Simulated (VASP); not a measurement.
A run of VASP 6.6.1 is set up as follows.

File INCAR:

```
ALGO = All
EDIFF = 1E-6
ENCUT = 640
GGA = PE
GGA_COMPAT = F
ISEARCH = 1
ISIF = 2
ISMEAR = 0
KPAR = 4
LASPH = T
LCHARG = T
LREAL = Auto
LVHAR = T
LWAVE = F
NBANDS = 116
NELM = 300
PREC = Accurate
SIGMA = 0.05
```

KPOINTS

```
k-points
0
Gamma
  9 9 1
```

POSCAR

```
Al2Si9C9N2
1.0
    3.0950015819      0.0000000000      0.0000000000
   -1.5475007910      2.6803499947      0.0000000000
    0.0000000000      0.0000000000     55.7139552865
Si C N Al
18 18 4 4
Direct
    0.0000000000      0.0000000000      0.0089744122
    0.6666666667      0.3333333333      0.0544350007
    0.3333333333      0.6666666667      0.0998174254
    0.0000000000      0.0000000000      0.1452649599
    0.3333333333      0.6666666667      0.1907255483
    0.6666666667      0.3333333333      0.2361079731
    0.0000000000      0.0000000000      0.2815555076
    0.6666666667      0.3333333333      0.3270160960
    0.3333333333      0.6666666667      0.3723985208
    0.0000000000      0.0000000000      0.4178460552
    0.3333333333      0.6666666667      0.4633066437
    0.6666666667      0.3333333333      0.5086890684
    0.0000000000      0.0000000000      0.5541366029
    0.6666666667      0.3333333333      0.5995971914
    0.3333333333      0.6666666667      0.6449796161
    0.0000000000      0.0000000000      0.6904271506
    0.3333333333      0.6666666667      0.7358877391
    0.6666666667      0.3333333333      0.7812701638
    0.6666666667      0.3333333333      0.0203657014
    0.3333333333      0.6666666667      0.0657465584
    0.0000000000      0.0000000000      0.1110964644
    0.3333333333      0.6666666667      0.1566562491
    0.6666666667      0.3333333333      0.2020371061
    0.0000000000      0.0000000000      0.2473870121
    0.6666666667      0.3333333333      0.2929467968
    0.3333333333      0.6666666667      0.3383276538
    0.0000000000      0.0000000000      0.3836775597
    0.3333333333      0.6666666667      0.4292373445
    0.6666666667      0.3333333333      0.4746182015
    0.0000000000      0.0000000000      0.5199681074
    0.6666666667      0.3333333333      0.5655278921
    0.3333333333      0.6666666667      0.6109087491
    0.0000000000      0.0000000000      0.6562586551
    0.3333333333      0.6666666667      0.7018184398
    0.6666666667      0.3333333333      0.7471992968
    0.0000000000      0.0000000000      0.7925492028
    0.0000000000      0.0000000000      0.8194724394
    0.3333333333     -0.3333333333      0.8647887490
    0.0000000000      0.0000000000      0.9101050586
    0.3333333333     -0.3333333333      0.9554213681
    0.3333333333     -0.3333333333      0.8304867696
    0.0000000000      0.0000000000      0.8758030792
    0.3333333333     -0.3333333333      0.9211193888
    0.0000000000      0.0000000000      0.9664356984
```

Potentials or basis: VASP PAW PBE potentials, release 64 (Si, C, N, Al).

Launch:

```sh
$ cat potpaw_PBE.64/Si/POTCAR potpaw_PBE.64/C/POTCAR potpaw_PBE.64/N/POTCAR potpaw_PBE.64/Al/POTCAR > POTCAR
$ mpirun -np 4 vasp_std > vasp.out
```

(1) What does it give for the band gap on the k mesh?

(2) Estimate the pressure.

(3) What does it give for the largest force?

Answers

(1) zero (bands 88 and 89 overlap by 0.38 eV).

(2) 1.9 GPa.

(3) 1.998 eV/Å.

The PBE single point behind this (44 atoms in its input) took 52 min of wall time on 4 MPI ranks of AMD EPYC 7R13 (Zen 3). The host was shared, so the time is rough.
